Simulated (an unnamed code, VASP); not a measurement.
# BN: VASP beside the unnamed code

Contents of INCAR:

```
PREC = Accurate ; ENCUT = 600
EDIFF = 1E-6 ; ISMEAR = 0
SIGMA = 0.02 ; LREAL = Auto
LASPH = T ; NELM = 100
ALGO = Normal ; ISIF = 3
LWAVE = F ; LCHARG = F
GGA = PE ; IBRION = 2
NSW = 65 ; EDIFFG = -0.01
```

KPOINTS

```
regular mesh
0
Gamma
  12 12 2
```

POSCAR

```
BN
1.0
    2.5545319511      0.0000000000      0.0000000000
   -1.2772659756      2.2122895644      0.0000000000
    0.0000000000      0.0000000000     16.8982211129
B N
8 8
Direct
    0.0000000000      0.0000000000      0.0000000000
    0.3333333333      0.6666666667      0.1250000000
    0.0000000000      0.0000000000      0.2500000000
    0.6666666667      0.3333333333      0.3750000000
    0.0000000000      0.0000000000      0.5000000000
    0.6666666667      0.3333333333      0.6250000000
    0.0000000000      0.0000000000      0.7500000000
    0.6666666667      0.3333333333      0.8750000000
    0.0000000000      0.0000000000      0.0937500000
    0.3333333333      0.6666666667      0.2187500000
    0.0000000000      0.0000000000      0.3437500000
    0.6666666667      0.3333333333      0.4687500000
    0.0000000000      0.0000000000      0.5937500000
    0.6666666667      0.3333333333      0.7187500000
    0.0000000000      0.0000000000      0.8437500000
    0.6666666667      0.3333333333      0.9687500000
```

Input for the unnamed code:

```yaml
crystal:
  lattice:
    - [2.5545319511, 0.0, 0.0]
    - [-1.2772659756, 2.2122895644, 0.0]
    - [0.0, 0.0, 16.8982211129]
  atoms:
    - { symbol: B, position: [0.0, 0.0, 0.0] }
    - { symbol: "N", position: [0.0, 0.0, 0.09375] }
    - { symbol: B, position: [0.3333333333, 0.6666666667, 0.125] }
    - { symbol: "N", position: [0.3333333333, 0.6666666667, 0.21875] }
    - { symbol: B, position: [0.0, 0.0, 0.25] }
    - { symbol: "N", position: [0.0, 0.0, 0.34375] }
    - { symbol: B, position: [0.6666666667, 0.3333333333, 0.375] }
    - { symbol: "N", position: [0.6666666667, 0.3333333333, 0.46875] }
    - { symbol: B, position: [0.0, 0.0, 0.5] }
    - { symbol: "N", position: [0.0, 0.0, 0.59375] }
    - { symbol: B, position: [0.6666666667, 0.3333333333, 0.625] }
    - { symbol: "N", position: [0.6666666667, 0.3333333333, 0.71875] }
    - { symbol: B, position: [0.0, 0.0, 0.75] }
    - { symbol: "N", position: [0.0, 0.0, 0.84375] }
    - { symbol: B, position: [0.6666666667, 0.3333333333, 0.875] }
    - { symbol: "N", position: [0.6666666667, 0.3333333333, 0.96875] }
basis:
  ecutwfc: 420
kpoints:
  mp_grid: { grid: [12, 12, 2] }
hamiltonian:
  xc: pbe
scf:
  occupations: { method: gaussian, width: 0.02 }
output:
  forces: true
  stress: true
  eigenvalues: true
  populations: true
relax:
  adjacent_minimum: "off"
  f_tol: 0.01
  max_steps: 45
  cell: { stress_tol: 0.05 }
```

Alike in both runs: task relaxation of cell and atoms; functional PBE; k mesh 12 × 12 × 2; occupations gaussian, width 0.02 eV; no spin polarisation.

```csv
,VASP,unnamed code
version,VASP 6.6.1,unnamed code
potentials or method,"VASP PAW PBE potentials, release 64 (B, N)","scalar-relativistic, plane waves, PAW"
plane-wave cutoff (eV),600,420
valence electrons in the cell,64,64
```

VASP gave:

* gap on the k mesh at the Fermi level, each at its own relaxed structure (eV): 5.63
* relaxed volume (Å³/atom): 5.96

Task: Which values does the unnamed code return?

Result: gap on the k mesh at the Fermi level, each at its own relaxed structure (eV): 5.64; relaxed volume (Å³/atom): 5.96.

Run times:

- unnamed code: 210 s of wall time on 1 thread of an Arm Neoverse N1, started by `dft run input.yaml --threads 1 --pin off --max-ram 2560MiB --backend cpu --events-out ev --progress --plain --runs-dir out`.

Each run was timed once on a shared host, so it is rough. The unnamed code's time covers its whole relaxation, of 6 steps. The unnamed code was a development build. These times show the scale of the cost.
